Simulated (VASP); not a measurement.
Input of a VASP 6.6.1 run:

Contents of INCAR:

```
SYSTEM = TiTe2
PREC = Accurate
ENCUT = 400
EDIFF = 1E-6
ISMEAR = 0
SIGMA = 0.01
LREAL = .False.
LASPH = .True.
NELM = 120
ALGO = Normal
ISIF = 2
LWAVE = .False.
LCHARG = .False.
LDIPOL = .True.
IDIPOL = 3
DIPOL = 0.5 0.5 0.500
GGA = PE
IVDW = 12
NBANDS = 19
GGA_COMPAT = .False.
NELMDL = -8
```

The input KPOINTS:

```
regular mesh
0
Gamma
  12 12 1
  0 0 0
```

Contents of POSCAR:

```
TiTe2
1.0
    3.3920000000      0.0000000000      0.0000000000
   -1.6960000000      2.9375581697      0.0000000000
    0.0000000000      0.0000000000     32.0000000000
Ti Te
1 2
Direct
    0.0000000000      0.0000000000      0.5000000000
    0.3333333333      0.6666666667      0.5618281250
    0.3333333333      0.6666666667      0.4381718750
```

Potentials or basis: VASP PAW PBE potentials, release 64 (Ti_sv, Te).

Run with:

```sh
$ cat potpaw_PBE.64/Ti_sv/POTCAR potpaw_PBE.64/Te/POTCAR > POTCAR
$ mpirun -np 1 vasp_std > vasp.out
```

(1) Estimate the largest force.

(2) Estimate the band gap on the k mesh.

(3) Predict the dispersion energy per atom.

Results:

(1) 0.238 eV/Å.

(2) zero (bands 12 and 13 overlap by 0.52 eV).

(3) -0.401 eV.

Caveat: spin-orbit coupling is left out, which moves the levels of the heavy elements.

Timing: the PBE+D3(BJ) single point behind this (3 atoms in its input) took 2.7 min of wall time on one MPI rank of Intel Xeon (Emerald Rapids). The host was shared with other jobs.
